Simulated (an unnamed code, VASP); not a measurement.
## Two plane-wave programs on ZnS

The input POSCAR:

```
ZnS
1.0
    3.8067217473      0.0000000000      0.0000000000
   -1.9033608736      3.2967177383      0.0000000000
    0.0000000000      0.0000000000      6.2457351521
Zn S
2 2
Direct
    0.2742273584      0.6666666667     -0.0306365113
    0.6666666667      0.3333333333      0.5053880710
    0.3333333333      0.6666666667      0.3796119290
    0.6666666667      0.3333333333      0.8796119290
```

Contents of INCAR.step1:

```
SYSTEM = ZnS
  ALGO = Normal
  EDIFF = 1E-4
  ENCUT = 520
  GGA = PE
  ISMEAR = 0
  LASPH = .True.
  LCHARG = .False.
  LREAL = .False.
  LWAVE = .True.
  NBANDS = 26
  NELM = 60
  PREC = Accurate
  SIGMA = 0.05
```

INCAR.step2

```
SYSTEM = ZnS
  ALGO = Normal
  EDIFF = 1E-6
  ENCUT = 520
  ISIF = 2
  ISMEAR = 0
  ISTART = 1
  LASPH = .True.
  LCHARG = .True.
  LELF = .True.
  LMIXTAU = .True.
  LREAL = .False.
  LVHAR = .True.
  LWAVE = .False.
  METAGGA = R2SCAN
  NBANDS = 26
  NELM = 60
  PREC = Accurate
  SIGMA = 0.05
```

The input KPOINTS:

```
k-points
0
Gamma
  6 6 4
  0 0 0
```

Input for the unnamed code:

```yaml
crystal:
  lattice:
    - [3.8067217473, 0.0, 0.0]
    - [-1.9033608736, 3.2967177383, 0.0]
    - [0.0, 0.0, 6.2457351521]
  atoms:
    - { symbol: Zn, position: [0.2742273584, 0.6666666667, -0.0306365113] }
    - { symbol: Zn, position: [0.6666666667, 0.3333333333, 0.505388071] }
    - { symbol: S, position: [0.3333333333, 0.6666666667, 0.379611929] }
    - { symbol: S, position: [0.6666666667, 0.3333333333, 0.879611929] }
basis:
  ecutwfc: 500
kpoints:
  mp_grid: { grid: [6, 6, 4] }
hamiltonian:
  xc: r2scan
scf:
  occupations: { method: gaussian, width: 0.05 }
output:
  forces: true
  stress: true
  eigenvalues: true
  write_density: true
  write_potential: true
  elf: true
  volumetric_format: npy
```

Alike in both runs: task single point; functional r2SCAN; k mesh 6 × 6 × 4; occupations gaussian, width 0.05 eV; no spin polarisation.

|  | VASP | unnamed code |
| --- | --- | --- |
| version | VASP 6.6.1 | unnamed code |
| potentials or method | VASP PAW PBE potentials, release 64 (Zn, S) | scalar-relativistic, plane waves, PAW |
| plane-wave cutoff (eV) | 520 | 500 |
| valence electrons in the cell | 36 | 36 |

```tsv
	VASP	unnamed code	unnamed code less VASP
gap on the k mesh at the Fermi level (eV)	2.63	2.62	-0.005
least direct gap on the mesh (eV)	2.63	2.62	-0.005
pressure (GPa)	2.2	2.1	-0.10
traceless stress, the component that is largest in VASP (GPa)	4.13	4.08	-0.045
rms of the force components (eV/Å)	1.058	1.040	-0.0176
```

VASP's potentials were made for PBE, not for r2SCAN. Atom by atom the forces differ by 0.018 eV/Å (rms over components).

How long it took:

- unnamed code: 22 s of wall time on 2 threads of an Arm Neoverse V2, started by `dft run input.yaml --threads 2 --pin off --max-ram 5120MiB --backend cpu --events-out ev --progress --plain --runs-dir out`.

Each time is that of a single run on a host shared with other jobs, which can slow it. A run may also have computed things that aren't shown. The unnamed code was a development build.
